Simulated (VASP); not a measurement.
Write the native input for VASP 6.6.1 that does the following.

```
Task                               : single point
Functional                         : PBE-based screened hybrid with 30 % exact exchange
Potentials or basis                : VASP PAW PBE potentials, release 64 (B, As)
Cutoff                             : 420 eV
k mesh                             : 6 × 6 × 1
Occupations                        : gaussian, width 0.01 eV
Spin                               : no spin polarisation
Dipole correction                  : yes
Grid for exact exchange (PRECFOCK) : Normal
Share of exact exchange            : 0.3
Further INCAR settings             : ALGO = Normal; EDIFF = 1e-06; NBANDS = 11
Screening parameter                : 0.1 1/Å
```

System: BAs, a slab with vacuum.

```xyz
2
Lattice="3.3657 0.0000 0.0000 -1.6829 2.9148 0.0000 0.0000 0.0000 24.6000" Properties=species:S:1:pos:R:3 pbc="T T T"
B     0.0000    1.9432    8.1999
As    1.6829    0.9716    8.2001
```

These files were run (other wordings do the same):

POSCAR

```
BAs
1.0
    3.3657095623      0.0000000000      0.0000000000
   -1.6828547811      2.9147899827      0.0000000000
    0.0000000000      0.0000000000     24.6000000000
B As
1 1
Direct
    0.3333333333      0.6666666667      0.3333307616
    0.6666666667      0.3333333333      0.3333359051
```

INCAR.step1

```
SYSTEM = BAs
ALGO = Normal ; DIPOL = 0.5 0.5 0.333
EDIFF = 1E-5 ; ENCUT = 420
GGA = PE ; GGA_COMPAT = .FALSE.
IDIPOL = 3 ; ISIF = 2
ISMEAR = 0 ; LASPH = .TRUE.
LCHARG = .FALSE. ; LDIPOL = .TRUE.
LREAL = .FALSE. ; LWAVE = .TRUE.
NBANDS = 11 ; NELM = 120
NELMDL = -8 ; PREC = Accurate
SIGMA = 0.01
```

INCAR.step2

```
SYSTEM = BAs
AEXX = 0.3 ; ALGO = Normal
DIPOL = 0.5 0.5 0.333 ; EDIFF = 1E-6
ENCUT = 420 ; GGA = PE
GGA_COMPAT = .FALSE. ; HFSCREEN = 0.1
IDIPOL = 3 ; ISIF = 2
ISMEAR = 0 ; ISTART = 1
LASPH = .TRUE. ; LCHARG = .FALSE.
LDIPOL = .TRUE. ; LHFCALC = .TRUE.
LREAL = .FALSE. ; LWAVE = .FALSE.
NBANDS = 11 ; NELM = 120
PREC = Accurate ; PRECFOCK = Normal
SIGMA = 0.01
```

KPOINTS

```
k-points
0
G
  6 6 1
  0 0 0
```

Potentials or basis: VASP PAW PBE potentials, release 64 (B, As).

The run is started by

```console
$ cat potpaw_PBE.64/B/POTCAR potpaw_PBE.64/As/POTCAR > POTCAR
$ cp INCAR.step1 INCAR
$ mpirun -np 1 vasp_std > vasp.out
$ cp INCAR.step2 INCAR
$ mpirun -np 1 vasp_std > vasp.out
```

It gave:

```yaml
Band_gap_on_the_k_mesh: 1.56 eV
```

Wall time 2.5 min on 1 thread of Intel(R) Xeon(R) Platinum 8375C CPU @ 2.90GHz (Ice Lake) (shared host), peak memory 0.41 GiB.
